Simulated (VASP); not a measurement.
# In2Te2O (P4/mmm) in VASP: notebook

In2Te2O is run at these levels: PBE; tasks: single point, relaxation of cell and atoms.

Program: VASP 6.6.1. These are calculated values, not measurements. Logs are shortened: lines on timing, memory, paths and dates and some standing lists are left out, and cuts for length are marked.

## (1) The cell of the first run

Symmetry: P4/mmm, No. 123, tetragonal system. Conventional cell: a = 5.906 Å, b = 5.906 Å, c = 4.094 Å, α = 90.00°, β = 90.00°, γ = 90.00°. Within 3.9 Å of In (site symmetry mmm) lie 6 Te at 2.95 to 3.59 Å and 4 O at 3.59 Å. Te (site symmetry 4/mmm) has 2 O at 2.05 Å within 2.7 Å. Within 4.7 Å of Te (site symmetry 4/mmm) lie 8 In at 3.59 Å and 10 Te at 4.09 to 4.65 Å and 4 O at 4.18 Å. Within 2.7 Å of O (site symmetry 4/mmm) lie 2 Te at 2.05 Å.

The cell was generated, and may not be a known phase.

## (2) Single point, PBE

File INCAR:

```
ALGO = Normal
EDIFF = 1E-6
ENCUT = 600
GGA = PE
GGA_COMPAT = F
ISIF = 2
ISMEAR = 0
LASPH = T
LCHARG = F
LREAL = F
LWAVE = F
NBANDS = 30
NELM = 120
PREC = Accurate
SIGMA = 0.15
```

File KPOINTS:

```
k-points
0
Gamma
  3 3 3
```

File POSCAR:

```
In2Te2O
1.0
    5.9064467635      0.0000000000      0.0000000000
    0.0000000000      5.9064467635      0.0000000000
    0.0000000000      0.0000000000      4.0936859283
In Te O
2 2 1
Direct
    0.0000000000      0.5000000000      0.5000000000
    0.5000000000      0.0000000000      0.5000000000
    0.0000000000      0.0000000000      0.5000000000
    0.5000000000      0.5000000000      0.0000000000
    0.0000000000      0.0000000000      0.0000000000
```

Potentials or basis: VASP PAW PBE potentials, release 64 (In_d, Te, O).

Started as:

```
> cat potpaw_PBE.64/In_d/POTCAR potpaw_PBE.64/Te/POTCAR potpaw_PBE.64/O/POTCAR > POTCAR
> mpirun -np 1 vasp_std > vasp.out
```

OUTCAR:

```text
EDIFF = 1E-6
   ENCUT = 600
   GGA = PE
   ISIF = 2
   ISMEAR = 0
   LASPH = T
   LREAL = F
   NELM = 120
   PREC = Accurate

 ion  position               nearest neighbor table
   1  0.000  0.500  0.500-   3 2.95   3 2.95   4 3.59   4 3.59   4 3.59   4 3.59
   2  0.500  0.000  0.500-   3 2.95   3 2.95   4 3.59   4 3.59   4 3.59   4 3.59
   3  0.000  0.000  0.500-   5 2.05   5 2.05   1 2.95   2 2.95   1 2.95   2 2.95
   4  0.500  0.500  0.000-   1 3.59   2 3.59   1 3.59   2 3.59   2 3.59   2 3.59   1 3.59   1 3.59

   5  0.000  0.000  0.000-   3 2.05   3 2.05

  LATTYP: Found a simple tetragonal cell.
 ALAT       =     5.9064467635
 C/A-ratio  =     0.6930877552

  Lattice vectors:

 A1 = (   5.9064467635,   0.0000000000,   0.0000000000)
 A2 = (   0.0000000000,   5.9064467635,   0.0000000000)
 A3 = (   0.0000000000,   0.0000000000,   4.0936859283)

Analysis of symmetry for initial positions (statically):
=====================================================================
 Subroutine PRICEL returns:
 Original cell was already a primitive cell.

 Routine SETGRP: Setting up the symmetry group for a
 simple tetragonal supercell.

 Subroutine GETGRP returns: Found 16 space group operations
 (whereof 16 operations were pure point group operations)
 out of a pool of 16 trial point group operations.

The static configuration has the point symmetry D_4h.

Analysis of symmetry for dynamics (positions and initial velocities):
=====================================================================
 Subroutine PRICEL returns:
 Original cell was already a primitive cell.

 Routine SETGRP: Setting up the symmetry group for a
 simple tetragonal supercell.

 Subroutine GETGRP returns: Found 16 space group operations
 (whereof 16 operations were pure point group operations)
 out of a pool of 16 trial point group operations.

The dynamic configuration has the point symmetry D_4h.

 Subroutine INISYM returns: Found 16 space group operations
 (whereof 16 operations are pure point group operations),
 and found     1 'primitive' translations

----------------------------------------------------------------------------------------

[... 75 lines left out ...]
   LSORBIT =      F    spin-orbit coupling
   LASPH  =      T    aspherical Exc in radial PAW
   ENCUT  =  600.0 eV  44.10 Ry    6.64 a.u.  11.80 11.80  8.18*2*pi/ulx,y,z
   NELM   =    120;   NELMIN=  2; NELMDL= -5     # of ELM steps
   EDIFF  = 0.1E-05   stopping-criterion for ELM
   LREAL  =      F    real-space projection
   EDIFFG = 0.1E-04   stopping-criterion for IOM
   NSW    =      0    number of steps for IOM
   IBRION =     -1    ionic relax: 0-MD 1-quasi-New 2-CG
   NFREE  =      0    steps in history (QN), initial steepest desc. (CG)
   ISIF   =      2    stress and relaxation
   ISYM   =      2    0-nonsym 1-usesym 2-fastsym
   POTIM  = 0.5000    time-step for ionic-motion
   TEBEG  =    0.0;   TEEND  =   0.0 temperature during run
   PSTRESS=    0.0 pullay stress
   NELECT =      44.0000    total number of electrons
   NUPDOWN=      -1.0000    fix difference up-down
   EMIN   =  10.00;   EMAX   =-10.00  energy-range for DOS
   EFERMI =   0.00;   METHOD = LEGACY
   ISMEAR =     0;   SIGMA  =   0.15  broadening in eV -4-tet -1-fermi 0-gaus
   EFERMI_NEDOS =   21; number of points for ismear=-14 and -15
   IALGO  =     38    algorithm
   IMIX   =      4    mixing-type and parameters
     AMIX     =   0.40;   BMIX     =  1.00
     AMIX_MAG =   1.60;   BMIX_MAG =  1.00
  volume/ion in A,a.u.               =      28.56       192.75
  Fermi-wavevector in a.u.,A,eV,Ry     =   1.105698  2.089467 16.634061  1.222569
  Thomas-Fermi vector in A             =   2.242189
   LORBIT       =      0    0 simple, 1 ext, 2 COOP (PROOUT), +10 PAW based schemes
   GGA     = PE    functional components
   LHFCALC =     F    Hartree Fock is set to
   AEXX    =    0.0000 exact exchange contribution
   IVDW    =     0    specifies the selected vdW correction
   LEPSILON=     F    determine dielectric tensor
   LRPA    =     F    only Hartree local field effects (RPA)
 non-spin polarized calculation
 Gauss-broadening in eV      SIGMA  =   0.15
  energy-cutoff  :      600.00
  volume of cell :      142.81
 maximum number of plane-waves:      4797
 NGX is ok and might be reduce to    48

 number of electron      43.9999987 magnetization

 Free energy of the ion-electron system (eV)
  ---------------------------------------------------
  ext. energy  EPLUGINS =         0.00000000
  ---------------------------------------------------
  free energy    TOTEN  =       -17.10518141 eV

  energy without entropy =      -17.05844455  energy(sigma->0) =      -17.08181298

 E-fermi :   5.0631     XC(G=0):  -9.1218

 val. band max:        4.9235350524   @ k =   0.3333   0.0000   0.0000
 cond. band min:       5.0656059300   @ k =   0.3333   0.3333   0.0000
 fundamental gap:      0.1420708776
 Fermi energy:         5.0631060898

 k-point     1 :       0.0000    0.0000    0.0000
  band No.  band energies     occupation
      1     -13.6044      2.00000
      2      -9.5441      2.00000
      3      -9.4375      2.00000
      4      -9.4128      2.00000
      5      -9.4045      2.00000
      6      -9.3863      2.00000
[... 187 lines left out ...]
     29       9.4141      0.00000
     30       9.6983      0.00000

------------------------ aborting loop because EDIFF is reached ----------------------------------------

  FORCE on cell =-STRESS in cart. coord.  units (eV):
  Direction    XX          YY          ZZ          XY          YZ          ZX
  --------------------------------------------------------------------------------------
  -------------------------------------------------------------------------------------
  Total        0.3172959      0.3172959     -0.3440374      0.0000000      0.0000000      0.0000000
  in kB        3.5596552      3.5596552     -3.8596603      0.0000000      0.0000000      0.0000000
  external PRESSURE =       1.0865500 kB  Pullay stress =       0.0000000 kB

 VOLUME and BASIS-vectors are now :
 -----------------------------------------------------------------------------
  energy-cutoff  :      600.00
  volume of cell :      142.81
      direct lattice vectors                 reciprocal lattice vectors
     5.906446763  0.000000000  0.000000000     0.169306529  0.000000000  0.000000000
     0.000000000  5.906446763  0.000000000     0.000000000  0.169306529  0.000000000
     0.000000000  0.000000000  4.093685928     0.000000000  0.000000000  0.244278632

 POSITION                                       TOTAL-FORCE (eV/Angst)
 -----------------------------------------------------------------------------------
      0.00000      2.95322      2.04684         0.000000      0.000000      0.000000
      2.95322      0.00000      2.04684         0.000000      0.000000      0.000000
      0.00000      0.00000      2.04684         0.000000      0.000000      0.000000
      2.95322      2.95322      0.00000         0.000000      0.000000      0.000000
      0.00000      0.00000      0.00000         0.000000      0.000000      0.000000
 -----------------------------------------------------------------------------------
    total drift:                                0.000000      0.000000     -0.000000

  FREE ENERGIE OF THE ION-ELECTRON SYSTEM (eV)
  ---------------------------------------------------
  free  energy   TOTEN  =       -17.1051814059 eV

  energy  without entropy=      -17.0584445457  energy(sigma->0) =      -17.08181298
```

OSZICAR:

```text
N       E                     dE             d eps       ncg     rms          rms(c)
DAV:   1     0.401124405272E+03    0.40112E+03   -0.20654E+04   360   0.171E+03
DAV:   2     0.366584217894E+02   -0.36447E+03   -0.34957E+03   366   0.415E+02
DAV:   3    -0.164743653674E+02   -0.53133E+02   -0.50394E+02   466   0.154E+02
DAV:   4    -0.194382679748E+02   -0.29639E+01   -0.29456E+01   416   0.352E+01
DAV:   5    -0.195539793947E+02   -0.11571E+00   -0.11568E+00   510   0.741E+00    0.164E+01
DAV:   6    -0.171160818647E+02    0.24379E+01   -0.11988E+01   462   0.218E+01    0.111E+01
DAV:   7    -0.171313910200E+02   -0.15309E-01   -0.28416E+00   366   0.659E+00    0.656E+00
DAV:   8    -0.171246357592E+02    0.67553E-02   -0.39458E-01   398   0.278E+00    0.426E+00
DAV:   9    -0.171195582544E+02    0.50775E-02   -0.13288E-01   410   0.141E+00    0.193E+00
DAV:  10    -0.171062894762E+02    0.13269E-01   -0.84243E-02   418   0.121E+00    0.873E-01
DAV:  11    -0.171056114170E+02    0.67806E-03   -0.31680E-02   464   0.829E-01    0.356E-01
DAV:  12    -0.171052550924E+02    0.35632E-03   -0.77242E-03   492   0.448E-01    0.279E-01
DAV:  13    -0.171053347587E+02   -0.79666E-04   -0.10529E-03   432   0.130E-01    0.280E-01
DAV:  14    -0.171053734666E+02   -0.38708E-04   -0.40509E-05   512   0.335E-02    0.324E-01
DAV:  15    -0.171051756144E+02    0.19785E-03   -0.16041E-03   476   0.191E-01    0.252E-02
DAV:  16    -0.171051812011E+02   -0.55867E-05   -0.13621E-04   372   0.542E-02    0.415E-02
DAV:  17    -0.171051814059E+02   -0.20479E-06   -0.69903E-06   432   0.125E-02
   1 F= -.17105181E+02 E0= -.17081813E+02  d E =-.467369E-01
```

stdout:

```text
POSCAR found type information on POSCAR InTeO
 POSCAR found :  3 types and       5 ions
 scaLAPACK will be used
 LDA part: xc-table for (Slater+PW92), standard interpolation
 POSCAR, INCAR and KPOINTS ok, starting setup
 FFT: planning ... GRIDC
 FFT: planning ... GRID_SOFT
 FFT: planning ... GRID
 WAVECAR not read
 entering main loop
```

Run time: 58 s. Hardware: 1 thread of Intel Xeon (Emerald Rapids), shared host; peak memory 0.28 GiB.

What came out:

* Free energy: -17.1052 eV
* Pressure: 0.1 GPa
* Band gap on the k mesh: zero (bands 22 and 23 overlap by 0.61 eV)

Stress tensor (GPa, compression positive):
```
 0.36  0.00  0.00
 0.00  0.36  0.00
 0.00  0.00 -0.39
```

Caveat: the k points lie up to 0.51 Å⁻¹ apart, too coarse for converged energies and pressures of a metal; spin-orbit coupling is left out, which moves the levels of the heavy elements.

## (3) Relaxation of cell and atoms, PBE

This run uses another cell than the first one, of 25.61 Å³/atom.

File INCAR:

```
ALGO = Normal ; EDIFF = 1E-7
EDIFFG = -0.08 ; ENCUT = 600
GGA = PE ; GGA_COMPAT = F
IBRION = 2 ; ISIF = 3
ISMEAR = 0 ; LASPH = T
LCHARG = F ; LREAL = F
LWAVE = F ; NELM = 120
NELMIN = 4 ; NSW = 36
PREC = Accurate ; SIGMA = 0.15
```

File KPOINTS:

```
k-points
0
Gamma
  3 3 2
```

File POSCAR:

```
In2Te2O
1.0
    4.8119968800      0.0000000000      0.0000000000
    0.0000000000      4.8119968800      0.0000000000
    0.0000000000      0.0000000000      5.5302465400
In Te O
2 2 1
Direct
    0.5000000000      0.0000000000      0.5000000000
    0.0000000000      0.5000000000      0.5000000000
    0.5000000000      0.0000000000      0.0000000000
    0.0000000000      0.5000000000      0.0000000000
    0.0000000000      0.0000000000      0.0000000000
```

Potentials or basis: VASP PAW PBE potentials, release 64 (In_d, Te, O).

Started as:

```
> cat potpaw_PBE.64/In_d/POTCAR potpaw_PBE.64/Te/POTCAR potpaw_PBE.64/O/POTCAR > POTCAR
> mpirun -np 1 vasp_std > vasp.out
```

Run time: 6.1 min. Hardware: 1 thread of Intel Xeon (Emerald Rapids), shared host; peak memory 0.28 GiB.

Results (log left out):

```yaml
Free_energy: -16.7288 eV
Relaxed_volume: 27.76 Å³/atom
Relaxed_cell: a = 4.543 Å, b = 4.543 Å, c = 6.724 Å, α = 90.00°, β = 90.00°, γ = 90.00°
Space_group_after_relaxing_to_0.1_Å: P4/mmm (No. 123)
Energy_gained_by_relaxing: 178.1 meV/atom
Ionic_steps: 9
Pressure_after_relaxing: -0.1 GPa
Band_gap_on_the_k_mesh: 0.25 eV (least direct gap 0.47 eV)
```

Stress tensor (GPa, compression positive):
```
-0.04  0.00  0.00
 0.00 -0.04  0.00
 0.00  0.00 -0.22
```

Step by step:
```
step  energy change (eV)  largest force (eV/Å)  pressure (GPa)  volume (Å³)
   1              0.0000                0.0000            2.14       128.05
   2             -0.5676                0.0000           -1.13       134.13
   3             -0.7322                0.0000           -1.97       137.89
   4             -0.8553                0.0000           -1.78       144.70
   5             -0.8479                0.0000           -1.75       142.93
   6             -0.8563                0.0000           -1.77       143.89
   7             -0.8499                0.0000            1.58       136.03
   8             -0.8864                0.0000           -0.32       140.02
   9             -0.8904                0.0000           -0.10       138.79
```

Final structure:
```
In Te O
1.0
     4.54331    0.00000    0.00000
     0.00000    4.54331    0.00000
     0.00000    0.00000    6.72359
In Te O
2 2 1
Direct
  0.50000 0.00000 0.50000
  0.00000 0.50000 0.50000
  0.50000 0.00000 0.00000
  0.00000 0.50000 0.00000
  0.00000 0.00000 0.00000
```

Levels at points of the mesh, in eV from the valence-band top:
| k point | band 19 | band 20 | band 21 | band 22 | band 23 | band 24 | band 25 | band 26 |
| --- | --- | --- | --- | --- | --- | --- | --- | --- |
| (0.00, 0.00, 0.00) | -0.91 | -0.79 | -0.79 | -0.60 | 0.77 | 0.77 | 3.38 | 4.37 |
| (0.00, 0.00, 0.50) | -0.62 | -0.62 | -0.51 | -0.11 | 0.36 | 0.36 | 1.89 | 5.20 |

Caveat: the k points lie up to 0.47 Å⁻¹ apart in the final cell; semilocal functionals underestimate gaps, and a narrow one can read as zero; a cell axis changed by over 15 % at a fixed basis, so the end point is rough; spin-orbit coupling is left out, which moves the levels of the heavy elements. A k mesh can miss the band edges.

The gap in the log of VASP goes by the Fermi energy; the results here count the filled bands.